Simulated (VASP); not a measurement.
# NbTe2 in VASP: a series of runs

The runs below take NbTe2 through single point, with PBE+D3(BJ).

All numbers are computed with VASP 6.6.1; they aren't measurements. Logs are shortened: lines on timing, memory, paths and dates and some standing lists are left out, and cuts for length are marked.

**1. The cell of the first run**

The cell holds a slab with vacuum, 3 atoms: a = 3.403 Å, b = 3.403 Å, c = 32.000 Å, α = 90.00°, β = 90.00°, γ = 120.00°.

**2. Single point, PBE+D3(BJ)**

The input, INCAR:

```
SYSTEM = NbTe2
ALGO = Normal
DIPOL = 0.5 0.5 0.500
EDIFF = 1E-6
ENCUT = 400
GGA = PE
GGA_COMPAT = .FALSE.
IDIPOL = 3
ISIF = 2
ISMEAR = 0
IVDW = 12
LASPH = .TRUE.
LCHARG = .TRUE.
LDIPOL = .TRUE.
LELF = .TRUE.
LREAL = .FALSE.
LVACPOTAV = .TRUE.
LVHAR = .TRUE.
LWAVE = .FALSE.
NBANDS = 20
NELM = 120
NELMDL = -8
PREC = Accurate
SIGMA = 0.1
```

The input, KPOINTS:

```
k-points
0
G
  15 15 1
  0 0 0
```

The input, POSCAR:

```
NbTe2
1.0
    3.4030000000      0.0000000000      0.0000000000
   -1.7015000000      2.9470844491      0.0000000000
    0.0000000000      0.0000000000     32.0000000000
Nb Te
1 2
Direct
    0.0000000000      0.0000000000      0.5000000000
    0.3333333333      0.6666666667      0.5627031250
    0.6666666667      0.3333333333      0.4372968750
```

Potentials or basis: VASP PAW PBE potentials, release 64 (Nb_sv, Te).

Started as:

```
$ cat potpaw_PBE.64/Nb_sv/POTCAR potpaw_PBE.64/Te/POTCAR > POTCAR
$ mpirun -np 1 vasp_std > vasp.out
```

OUTCAR:

```text
SYSTEM = NbTe2
   EDIFF = 1E-6
   ENCUT = 400
   GGA = PE
   ISIF = 2
   ISMEAR = 0
   IVDW = 12
   LASPH = .TRUE.
   LREAL = .FALSE.
   NELM = 120
   NELMDL = -8
   PREC = Accurate
 IVDW          = 12

 ion  position               nearest neighbor table
   1  0.000  0.000  0.500-   2 2.81   3 2.81   3 2.81   2 2.81   3 2.81   2 2.81
   2  0.333  0.667  0.563-   1 2.81   1 2.81   1 2.81
   3  0.667  0.333  0.437-   1 2.81   1 2.81   1 2.81

  LATTYP: Found a hexagonal cell.
 ALAT       =     3.4030000000
 C/A-ratio  =     9.4034675287

  Lattice vectors:

 A1 = (   3.4030000000,   0.0000000000,   0.0000000000)
 A2 = (  -1.7015000000,   2.9470844491,   0.0000000000)
 A3 = (   0.0000000000,   0.0000000000,  32.0000000000)

Analysis of symmetry for initial positions (statically):
=====================================================================
 Subroutine PRICEL returns:
 Original cell was already a primitive cell.

 Routine SETGRP: Setting up the symmetry group for a
 hexagonal supercell.

 Subroutine GETGRP returns: Found 12 space group operations
 (whereof 12 operations were pure point group operations)
 out of a pool of 24 trial point group operations.

The static configuration has the point symmetry D_3d.

Analysis of symmetry for dynamics (positions and initial velocities):
=====================================================================
 Subroutine PRICEL returns:
 Original cell was already a primitive cell.

 Routine SETGRP: Setting up the symmetry group for a
 hexagonal supercell.

 Subroutine GETGRP returns: Found 12 space group operations
 (whereof 12 operations were pure point group operations)
 out of a pool of 24 trial point group operations.

The dynamic configuration has the point symmetry D_3d.

 Subroutine INISYM returns: Found 12 space group operations
 (whereof 12 operations are pure point group operations),
 and found     1 'primitive' translations

----------------------------------------------------------------------------------------

                                     Primitive cell

  volume of cell :     320.9257

  direct lattice vectors                    reciprocal lattice vectors
     3.403000000  0.000000000  0.000000000     0.293858360  0.169659203  0.000000000
    -1.701500000  2.947084449  0.000000000     0.000000000  0.339318407  0.000000000
     0.000000000  0.000000000 32.000000000     0.000000000  0.000000000  0.031250000

  length of vectors
     3.403000000  3.403000000 32.000000000     0.339318407  0.339318407  0.031250000

  position of ions in fractional coordinates (direct lattice)
     0.000000000  0.000000000  0.500000000
     0.333333333  0.666666667  0.562703125
     0.666666667  0.333333333  0.437296875

  ion indices of the primitive-cell ions
   primitive index   ion index
                 1           1
                 2           2
                 3           3

----------------------------------------------------------------------------------------

 KPOINTS: k-points

Automatic generation of k-mesh.
 Grid dimensions read from file:
 generate k-points for:   15   15    1

 Generating k-lattice:

  Cartesian coordinates                     Fractional coordinates (reciprocal lattice)
     0.019590557  0.011310614  0.000000000     0.066666667  0.000000000  0.000000000
     0.000000000  0.022621227  0.000000000     0.000000000  0.066666667  0.000000000
     0.000000000  0.000000000  0.031250000     0.000000000  0.000000000  1.000000000

  Length of vectors
     0.022621227  0.022621227  0.031250000

  Shift w.r.t. Gamma in fractional coordinates (k-lattice)
     0.000000000  0.000000000  0.000000000

 Subroutine IBZKPT returns following result:
 ===========================================

 Found     27 irreducible k-points:

 Following reciprocal coordinates:
            Coordinates               Weight
  0.000000  0.000000  0.000000      1.000000
  0.066667  0.000000  0.000000      6.000000
  0.133333  0.000000  0.000000      6.000000
  0.200000 -0.000000  0.000000      6.000000
  0.266667  0.000000  0.000000      6.000000
  0.333333  0.000000  0.000000      6.000000
[... 16 lines left out ...]
  0.333333  0.200000  0.000000     12.000000
  0.400000  0.200000  0.000000      6.000000
 [... further k-points ...]
   k-points           NKPTS =     27   k-points in BZ     NKDIM =     27   number of bands    NBANDS=     20
   number of dos      NEDOS =    301   number of ions     NIONS =      3
   total plane-waves  NPLWV = 120960
   dimension x,y,z NGX =    24 NGY =   24 NGZ =  210
   dimension x,y,z NGXF=    48 NGYF=   48 NGZF=  420
   ions per type =               1   2
   NGX,Y,Z   is equivalent  to a cutoff of  11.72, 11.72, 10.91 a.u.
   NGXF,Y,Z  is equivalent  to a cutoff of  23.45, 23.45, 21.82 a.u.
 SYSTEM =  NbTe2
   PREC   = accura    normal or accurate (medium, high low for compatibility)
   ISTART =      0    job   : 0-new  1-cont  2-samecut
   ICHARG =      2    charge: 1-file 2-atom 10-const
   ISPIN  =      1    spin polarized calculation?
   LNONCOLLINEAR =      F non collinear calculations
   LSORBIT =      F    spin-orbit coupling
   LASPH  =      T    aspherical Exc in radial PAW
   ENCUT  =  400.0 eV  29.40 Ry    5.42 a.u.   5.55  5.55 52.18*2*pi/ulx,y,z
   NELM   =    120;   NELMIN=  2; NELMDL= -8     # of ELM steps
   EDIFF  = 0.1E-05   stopping-criterion for ELM
   LREAL  =      F    real-space projection
   EDIFFG = 0.1E-04   stopping-criterion for IOM
   NSW    =      0    number of steps for IOM
   IBRION =     -1    ionic relax: 0-MD 1-quasi-New 2-CG
   NFREE  =      0    steps in history (QN), initial steepest desc. (CG)
   ISIF   =      2    stress and relaxation
   ISYM   =      2    0-nonsym 1-usesym 2-fastsym
   POTIM  = 0.5000    time-step for ionic-motion
   TEBEG  =    0.0;   TEEND  =   0.0 temperature during run
   PSTRESS=    0.0 pullay stress
   NELECT =      25.0000    total number of electrons
   NUPDOWN=      -1.0000    fix difference up-down
   EMIN   =  10.00;   EMAX   =-10.00  energy-range for DOS
   EFERMI =   0.00;   METHOD = LEGACY
   ISMEAR =     0;   SIGMA  =   0.10  broadening in eV -4-tet -1-fermi 0-gaus
   EFERMI_NEDOS =   21; number of points for ismear=-14 and -15
   IALGO  =     38    algorithm
   IMIX   =      4    mixing-type and parameters
     AMIX     =   0.40;   BMIX     =  1.00
     AMIX_MAG =   1.60;   BMIX_MAG =  1.00
  volume/ion in A,a.u.               =     106.98       721.90
  Fermi-wavevector in a.u.,A,eV,Ry     =   0.699176  1.321252  6.651173  0.488847
  Thomas-Fermi vector in A             =   1.782983
   LORBIT       =      0    0 simple, 1 ext, 2 COOP (PROOUT), +10 PAW based schemes
   GGA     = PE    functional components
   LHFCALC =     F    Hartree Fock is set to
   AEXX    =    0.0000 exact exchange contribution
   IVDW    =    12    specifies the selected vdW correction
   LEPSILON=     F    determine dielectric tensor
   LRPA    =     F    only Hartree local field effects (RPA)
 non-spin polarized calculation
 Gauss-broadening in eV      SIGMA  =   0.10
  energy-cutoff  :      400.00
  volume of cell :      320.93
 maximum number of plane-waves:      5921
 NGX is ok and might be reduce to    24
   NGX = 11   NGY = 11   NGZ =105

 number of electron      25.0000000 magnetization

 dipolmoment           0.000000      0.000000     -0.000000 electrons x Angstroem

 Free energy of the ion-electron system (eV)
  ---------------------------------------------------
  ext. energy  EPLUGINS =         0.00000000
  ---------------------------------------------------
  free energy    TOTEN  =       -17.45997008 eV

  energy without entropy =      -17.43394689  energy(sigma->0) =      -17.44695848

 E-fermi :  -1.2798     XC(G=0):  -2.8284

 val. band max:       -1.2819339742   @ k =   0.4000  -0.0000   0.0000
 cond. band min:      -1.2783809035   @ k =   0.3333   0.0000   0.0000
 fundamental gap:      0.0035530707
 Fermi energy:        -1.2797604511

 k-point     1 :       0.0000    0.0000    0.0000
  band No.  band energies     occupation
      1     -56.3992      2.00000
      2     -32.5309      2.00000
      3     -32.3618      2.00000
      4     -32.3618      2.00000
      5     -14.4685      2.00000
      6     -13.8360      2.00000
[... 12 lines left out ...]
     19       2.9009      0.00000
     20       3.1143      0.00000

 k-point     2 :       0.0667    0.0000    0.0000
  band No.  band energies     occupation
      1     -56.3980      2.00000
      2     -32.5283      2.00000
      3     -32.3742      2.00000
      4     -32.3647      2.00000
      5     -14.3967      2.00000
      6     -13.7834      2.00000
[... 12 lines left out ...]
     19       2.7957      0.00000
     20       3.1926      0.00000

 k-point     3 :       0.1333    0.0000    0.0000
  band No.  band energies     occupation
      1     -56.3948      2.00000
      2     -32.5209      2.00000
      3     -32.4091      2.00000
      4     -32.3727      2.00000
      5     -14.1844      2.00000
      6     -13.6279      2.00000
[... 12 lines left out ...]
     19       2.9013      0.00000
     20       3.4224      0.00000

 k-point     4 :       0.2000   -0.0000    0.0000
  band No.  band energies     occupation
      1     -56.3901      2.00000
      2     -32.5099      2.00000
      3     -32.4601      2.00000
      4     -32.3846      2.00000
      5     -13.8426      2.00000
      6     -13.3775      2.00000
[... 429 lines left out ...]
 k-point    23 :       0.3333    0.2000    0.0000
  band No.  band energies     occupation
      1     -56.3719      2.00000
      2     -32.6028      2.00000
      3     -32.4824      2.00000
      4     -32.4669      2.00000
      5     -12.0265      2.00000
      6     -11.8506      2.00000
[... 12 lines left out ...]
     19       4.3944      0.00000
     20       5.3276      0.00000

 k-point    24 :       0.4000    0.2000    0.0000
  band No.  band energies     occupation
      1     -56.3709      2.00000
      2     -32.6083      2.00000
      3     -32.4887      2.00000
      4     -32.4649      2.00000
      5     -11.9249      2.00000
      6     -11.6879      2.00000
[... 12 lines left out ...]
     19       4.0583      0.00000
     20       5.8239      0.00000

 [... further k-points ...]

------------------------ aborting loop because EDIFF is reached ----------------------------------------

 vacuum level on the upper side and lower side of the slab       (xc-potential included)        -0.170        -0.170

 Edisp (eV)   -1.28727

 E8    (eV) :    -0.6315

  FORCE on cell =-STRESS in cart. coord.  units (eV):
  Direction    XX          YY          ZZ          XY          YZ          ZX
  --------------------------------------------------------------------------------------
  -------------------------------------------------------------------------------------
  Total       2.11424     2.11424    -1.34933     0.00000     0.00000     0.00000
  in kB      10.55508    10.55508    -6.73632     0.00000     0.00000     0.00000
  external pressure =        4.79 kB  Pullay stress =        0.00 kB

 VOLUME and BASIS-vectors are now :
 -----------------------------------------------------------------------------
  energy-cutoff  :      400.00
  volume of cell :      320.93
      direct lattice vectors                 reciprocal lattice vectors
     3.403000000  0.000000000  0.000000000     0.293858360  0.169659203  0.000000000
    -1.701500000  2.947084449  0.000000000     0.000000000  0.339318407  0.000000000
     0.000000000  0.000000000 32.000000000     0.000000000  0.000000000  0.031250000

 POSITION                                       TOTAL-FORCE (eV/Angst)
 -----------------------------------------------------------------------------------
      0.00000      0.00000     16.00000         0.000000      0.000000      0.000000
     -0.00000      1.96472     18.00650        -0.000000     -0.000000     -0.315362
      1.70150      0.98236     13.99350         0.000000      0.000000      0.315362
 -----------------------------------------------------------------------------------
    total drift:                                0.000000      0.000000      0.000000

  FREE ENERGIE OF THE ION-ELECTRON SYSTEM (eV)
  ---------------------------------------------------
  free  energy   TOTEN  =       -18.7472389204 eV

  energy  without entropy=      -18.7212157334  energy(sigma->0) =      -18.73422733

 vacuum level on the upper side and lower side of the slab         3.077         3.077
```

Run time: 3.4 min. Hardware: 1 thread of Intel Xeon (Emerald Rapids), shared host; peak memory 0.41 GiB.

What came out:

| Quantity | Value |
| --- | --- |
| Free energy | -18.7472 eV |
| Largest force | 0.315 eV/Å |
| Band gap on the k mesh | zero (an odd number of electrons rules out a gap without spin polarisation) |
| Dispersion energy per atom | -0.429 eV |
| Work function of the upper face | 4.36 eV |
| Work function of the lower face | 4.36 eV |

Forces on the atoms (eV/Å):
```
Nb   0.000  0.000  0.000
Te   0.000  0.000 -0.315
Te   0.000  0.000  0.315
```

Levels at points of the mesh, in eV from the Fermi level:
```tsv
k point	band 10	band 11	band 12	band 13	band 14	band 15	band 16	band 17
(0.00, 0.00, 0.00)	-1.24	-1.10	0.49	0.49	2.19	2.19	3.63	3.80
```

Caveat: spin-orbit coupling is left out, which moves the levels of the heavy elements; an odd number of electrons without spin polarisation forces a metal; a magnetic or distorted state may lie lower.

**3. Single point, PBE+D3(BJ)**

This run uses another cell than the first one.

The input, INCAR:

```
SYSTEM = NbTe2
PREC = Accurate
ENCUT = 400
EDIFF = 1E-6
ISMEAR = 0
SIGMA = 0.1
LREAL = .False.
LASPH = .True.
NELM = 120
ALGO = Normal
ISIF = 2
LWAVE = .False.
LCHARG = .False.
LDIPOL = .True.
IDIPOL = 3
DIPOL = 0.5 0.5 0.500
GGA = PE
IVDW = 12
NBANDS = 20
GGA_COMPAT = .False.
NELMDL = -8
```

The input, KPOINTS:

```
regular mesh
0
Gamma
  15 15 1
  0 0 0
```

The input, POSCAR:

```
NbTe2
1.0
    3.4980000000      0.0000000000      0.0000000000
   -1.7490000000      3.0293568624      0.0000000000
    0.0000000000      0.0000000000     32.0000000000
Nb Te
1 2
Direct
    0.0000000000      0.0000000000      0.5000000000
    0.3333333333      0.6666666667      0.5525468750
    0.6666666667      0.3333333333      0.4474531250
```

Potentials or basis: VASP PAW PBE potentials, release 64 (Nb_sv, Te).

Started as:

```
$ cat potpaw_PBE.64/Nb_sv/POTCAR potpaw_PBE.64/Te/POTCAR > POTCAR
$ mpirun -np 1 vasp_std > vasp.out
```

Run time: 2.8 min. Hardware: 1 thread of Intel Xeon 8481C, shared host; peak memory 0.4 GiB.

The run converged. Its results:

```yaml
Free_energy: -18.1367 eV
Largest_force: 3.415 eV/Å
Band_gap_on_the_k_mesh: zero (an odd number of electrons rules out a gap without spin polarisation)
Dispersion_energy_per_atom: -0.436 eV
```

Forces on the atoms (eV/Å):
```
Nb   0.000  0.000  0.000
Te   0.000  0.000  3.415
Te   0.000  0.000 -3.415
```

Levels at points of the mesh, in eV from the Fermi level:
```tsv
k point	band 10	band 11	band 12	band 13	band 14	band 15	band 16	band 17
(0.00, 0.00, 0.00)	-2.00	-0.07	0.00	0.00	1.62	1.62	4.12	4.14
```

Caveat: spin-orbit coupling is left out, which moves the levels of the heavy elements; an odd number of electrons without spin polarisation forces a metal; a magnetic or distorted state may lie lower.

[end of part 1 of 2]

The gap in the log of VASP goes by the Fermi energy; the results here count the filled bands.